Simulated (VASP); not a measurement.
Here is a VASP 6.6.1 calculation.

The input POSCAR:

```
Si
1.0
    0.0000000000      2.4982324000      2.9327076000
    2.4982324000      0.0000000000      2.9327076000
    2.4982324000      2.4982324000      0.0000000000
Si
2
Direct
    0.5000000000      0.5000000000      0.5000000000
    0.7500000000      0.7500000000      0.7500000000
```

File INCAR.step1:

```
PREC = Accurate ; ENCUT = 550
ISMEAR = 0 ; SIGMA = 0.05
LREAL = F ; LASPH = T
NELM = 120 ; NBANDS = 11
GGA = PE ; ALGO = Normal
EDIFF = 1E-5 ; LWAVE = T
LCHARG = F ; GGA_COMPAT = F
```

INCAR.step2

```
PREC = Accurate ; ENCUT = 550
EDIFF = 1E-6 ; ISMEAR = 0
SIGMA = 0.05 ; LREAL = F
LASPH = T ; NELM = 120
ALGO = Normal ; ISIF = 2
LWAVE = F ; LCHARG = F
METAGGA = R2SCAN ; LMIXTAU = T
NBANDS = 11 ; ISTART = 1
GGA_COMPAT = F
```

Contents of KPOINTS:

```
Automatic mesh
0
Gamma
  10 10 10
```

Potentials or basis: VASP PAW PBE potentials, release 64 (Si).

Command:

```sh
$ cat potpaw_PBE.64/Si/POTCAR > POTCAR
$ cp INCAR.step1 INCAR
$ mpirun -np 1 vasp_std > vasp.out
$ cp INCAR.step2 INCAR
$ mpirun -np 1 vasp_std > vasp.out
```

Estimate the band gap on the k mesh.

zero (bands 4 and 5 overlap by 0.37 eV).

Predict the pressure.

10.0 GPa.

Stress tensor (GPa, compression positive):
```
17.13  0.00  0.00
 0.00 17.13  0.00
 0.00  0.00 -4.39
```

Caveat: the cell differs from its parent crystal (strain -0.080 along x and y, +0.080 along z); the stress differs along the axes, from -4 to 17 GPa; semilocal functionals underestimate gaps, and a narrow one can read as zero; the PAW data sets were made with another functional, which shifts forces and pressure a little.

The r2SCAN single point behind this (2 atoms in its input) took 3.4 min of wall time on one MPI rank of Intel Xeon 8481C. The host was shared with other jobs, which can slow a run.
